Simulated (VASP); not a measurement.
A run of VASP 6.6.1:

INCAR

```
ALGO = Normal
EDIFF = 1E-6
ENCUT = 690
GGA = PE
GGA_COMPAT = False
ISIF = 2
ISMEAR = -1
ISPIN = 2
LASPH = True
LCHARG = True
LELF = True
LMAXMIX = 4
LORBIT = 11
LREAL = False
LVHAR = True
LWAVE = False
MAGMOM = 1 1 1 1 3 3
NBANDS = 65
NELM = 200
PREC = Accurate
SIGMA = 0.05
```

Contents of KPOINTS:

```
k-points
0
Gamma
  7 7 7
```

The input POSCAR:

```
FeNi2
1.0
    0.0000000000      3.2082218933      3.2082218933
    3.2082218933      0.0000000000      3.2082218933
    3.2082218933      3.2082218933      0.0000000000
Ni Fe
4 2
Direct
    0.6250000000      0.6250000000      0.6250000000
    0.1250000000      0.6250000000      0.6250000000
    0.6250000000      0.1250000000      0.6250000000
    0.6250000000      0.6250000000      0.1250000000
    0.0000000000      0.0000000000      0.0000000000
    0.2500000000      0.2500000000      0.2500000000
```

Potentials or basis: VASP PAW PBE potentials, release 64 (Ni_sv_GW, Fe_sv).

The run is started by

```sh
$ cat potpaw_PBE.64/Ni_sv_GW/POTCAR potpaw_PBE.64/Fe_sv/POTCAR > POTCAR
$ mpirun -np 1 vasp_std > vasp.out
```

Hardware: 1 thread of AMD EPYC 7R13 Processor (Zen 3), with other jobs on the host.

How long does it take, and how much memory?

Run time: 11 min on 1 thread of AMD EPYC 7R13 Processor (Zen 3) (shared host), peak memory 0.38 GiB. Counts: scf iterations 28, k points 20.
